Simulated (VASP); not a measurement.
Crystal: Ti3C2.

```
Ti C
1.0
     3.06660    0.00000    0.00000
    -1.53330    2.65576    0.00000
     0.00000    0.00000   15.11715
Ti C
6 4
Direct
  0.00000 0.00000 0.50000
  0.00000 0.00000 0.00000
  0.33333 0.66667 0.65612
  0.66667 0.33333 0.15612
  0.66667 0.33333 0.34388
  0.33333 0.66667 0.84388
  0.33333 0.66667 0.08590
  0.66667 0.33333 0.58590
  0.33333 0.66667 0.41410
  0.66667 0.33333 0.91410
```

```yaml
Program: VASP 6.6.1
Task: relaxation of cell and atoms
Functional: PBEsol
Potentials_or_basis: VASP PAW PBE potentials, release 64 (Ti_sv, C)
Cutoff: 600 eV
k_mesh: 10 × 10 × 2
Occupations: fermi-dirac, width 0.05 eV
Spin: no spin polarisation
```

At the start: pressure -4.7 GPa; volume 12.31 Å³/atom.

Q: How do energy, volume and symmetry change on relaxing?

A: Over 6 steps the energy falls by 4.3 meV/atom and the volume is 12.03 Å³/atom (-2.3 %); space group P6_3/mmc (No. 194, to 0.1 Å) before and after.

Step by step:
| step | energy change (eV) | largest force (eV/Å) | pressure (GPa) | volume (Å³) |
| --- | --- | --- | --- | --- |
| 1 | 0.0000 | 0.3034 | -4.69 | 123.12 |
| 2 | 0.0564 | 0.6943 | 7.61 | 116.81 |
| 3 | -0.0419 | 0.1037 | -0.16 | 120.57 |
| 4 | -0.0419 | 0.1065 | -0.08 | 120.52 |
| 5 | -0.0434 | 0.0118 | 0.04 | 120.30 |
| 6 | -0.0434 | 0.0098 | 0.05 | 120.29 |

Final structure:
```
Ti C
1.0
     3.04292    0.00000    0.00000
    -1.52146    2.63524    0.00000
     0.00000    0.00000   15.00081
Ti C
6 4
Direct
  0.00000 0.00000 0.50000
  0.00000 0.00000 0.00000
  0.33333 0.66667 0.65595
  0.66667 0.33333 0.15595
  0.66667 0.33333 0.34405
  0.33333 0.66667 0.84405
  0.33333 0.66667 0.08557
  0.66667 0.33333 0.58557
  0.33333 0.66667 0.41443
  0.66667 0.33333 0.91443
```

Caveat: the PAW data sets were made with another functional, which shifts forces and pressure a little.

The PBEsol cell relaxation behind this (10 atoms in its input) needed 8.3 min of wall time on one MPI rank of Intel Xeon 6975P-C (Granite Rapids). Command: `mpirun -np 1 vasp_std > vasp.out`. The host was shared with other jobs, which can slow a run.
